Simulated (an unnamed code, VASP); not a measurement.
## Two plane-wave programs on Al

Contents of INCAR:

```
SYSTEM = Al
PREC = Accurate
ENCUT = 600
EDIFF = 1E-6
ISMEAR = 0
SIGMA = 0.1
LREAL = .False.
LASPH = .True.
NELM = 80
ALGO = Normal
ISIF = 3
LWAVE = .False.
LCHARG = .False.
GGA = PS
IBRION = 2
NSW = 80
EDIFFG = -0.05
```

Contents of KPOINTS:

```
Automatic mesh
0
Gamma
  12 12 6
  0 0 0
```

POSCAR

```
Al
1.0
    2.6395769422      0.0000000000      0.0000000000
   -1.3197884711      2.2859406872      0.0000000000
    0.0000000000      0.0000000000      4.0983948487
Al
2
Direct
    0.3333333333      0.6666666667      0.2500000000
    0.6666666667      0.3333333333      0.7500000000
```

Input for the unnamed code:

```yaml
crystal:
  lattice:
    - [2.6395769422, 0.0, 0.0]
    - [-1.3197884711, 2.2859406872, 0.0]
    - [0.0, 0.0, 4.0983948487]
  atoms:
    - { symbol: Al, position: [0.3333333333, 0.6666666667, 0.25] }
    - { symbol: Al, position: [0.6666666667, 0.3333333333, 0.75] }
basis:
  ecutwfc: 420
kpoints:
  mp_grid: { grid: [12, 12, 6] }
hamiltonian:
  xc: pbesol
scf:
  occupations: { method: gaussian, width: 0.1 }
output:
  forces: true
  stress: true
  eigenvalues: true
relax:
  adjacent_minimum: "off"
  f_tol: 0.05
  max_steps: 60
  cell: { stress_tol: 0.5 }
```

Alike in both runs: task relaxation of cell and atoms; functional PBEsol; k mesh 12 × 12 × 6; occupations gaussian, width 0.1 eV; no spin polarisation.

|  | VASP | unnamed code |
| --- | --- | --- |
| version | VASP 6.6.1 | unnamed code |
| potentials or method | VASP PAW PBE potentials, release 64 (Al), cutoff 600 eV | scalar-relativistic, plane waves, PAW |
| valence electrons in the cell | 6 | 6 |

VASP gave:

* gap on the k mesh at the Fermi level, each at its own relaxed structure (eV): none
* relaxed volume (Å³/atom): 16.30
* relaxed cell length with the largest relative difference (Å): 2.838

**Question.** What did the unnamed code give for the same quantities?

**Answer.** gap on the k mesh at the Fermi level, each at its own relaxed structure (eV): none; relaxed volume (Å³/atom): 16.26; relaxed cell length with the largest relative difference (Å): 2.835.

VASP's potentials were made for PBE, not for PBEsol. A gap of «none» marks a metal or a gap that the smearing closes.

Noted on VASP's run: the volume moved by over 15 %.

Run times:

|  | unnamed code | VASP |
| --- | --- | --- |
| wall time | 2.8 s | not given |
| run on | 1 thread | 1 core |
| processor | AMD EPYC 9R45 (Zen 5) | Intel Xeon 8259CL |
| launch command | `dft run input.yaml --threads 1 --pin off --max-ram 2560MiB --backend cpu --events-out ev --progress --plain --runs-dir out` | `mpirun -np 1 vasp_std > vasp.out` |

Each time is that of a single run on a host shared with other jobs, which can slow it. The unnamed code's time covers its whole relaxation, of 8 steps. The unnamed code was a development build.
